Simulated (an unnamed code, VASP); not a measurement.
SnSe2: VASP beside the unnamed code

The input INCAR:

```
PREC     = Accurate       # precision mode
ENCUT    = 600            # plane-wave cutoff, eV
EDIFF    = 1E-6           # SCF threshold, eV
ISMEAR   = 0              # smearing method
SIGMA    = 0.01           # smearing width, eV
LREAL    = False          # projectors in reciprocal space
LASPH    = True           # aspherical terms in the spheres
NELM     = 60             # most SCF steps
ALGO     = Normal         # electronic algorithm
ISIF     = 3              # what is computed and relaxed
LWAVE    = False          # write WAVECAR
LCHARG   = False          # write CHGCAR
GGA      = RP             # functional
IBRION   = 2              # ionic algorithm
NSW      = 80             # ionic steps
EDIFFG   = -0.02          # ionic threshold
```

KPOINTS

```
Automatic mesh
0
Gamma
  12 12 4
```

Contents of POSCAR:

```
SnSe2
1.0
    3.8110000000      0.0000000000      0.0000000000
   -1.9055000000      3.3004228100      0.0000000000
    0.0000000000      0.0000000000      6.1360000000
Sn Se
1 2
Direct
    0.0000000000      0.0000000000      0.0000000000
    0.3333333300      0.6666666700      0.2490000000
    0.6666666700      0.3333333300      0.7510000000
```

Input for the unnamed code:

```yaml
crystal:
  lattice:
    - [3.811, 0.0, 0.0]
    - [-1.9055, 3.30042281, 0.0]
    - [0.0, 0.0, 6.136]
  atoms:
    - { symbol: Sn, position: [0.0, 0.0, 0.0] }
    - { symbol: Se, position: [0.3333333299999999, 0.66666667, 0.24900000000000003] }
    - { symbol: Se, position: [0.66666667, 0.33333333, 0.751] }
basis:
  ecutwfc: 470.0
kpoints:
  mp_grid:
    grid: [12, 12, 4]
hamiltonian:
  xc: rpbe
  dispersion: none
scf:
  occupations:
    method: fixed
relax:
  f_tol: 0.02
  cell: {}
```

Alike in both runs: task relaxation of cell and atoms; functional RPBE; k mesh 12 × 12 × 4; no spin polarisation.

|  | VASP | unnamed code |
| --- | --- | --- |
| version | VASP 6.6.1 | unnamed code |
| potentials or method | VASP PAW PBE potentials, release 64 (Sn_d, Se), cutoff 600 eV | plane waves, PAW |
| occupations | gaussian, width 0.01 eV | fixed |
| valence electrons in the cell | 26 | 46 |

The unnamed code gave:

* relaxed volume (Å³/atom): 36.67
* relaxed length of the cell vector where the two differ most in proportion (Å): 8.295

Question: Estimate VASP's values.

Answer: Relaxed volume (Å³/atom): 35.19; relaxed length of the cell vector where the two differ most in proportion (Å): 7.970.

VASP's potentials were made for PBE, not for RPBE. VASP's potentials hold 26 valence electrons a cell and the unnamed code's 46, so a difference there can come from the potentials and not from the codes.

Noted on VASP's run: the volume moved by over 15 %.
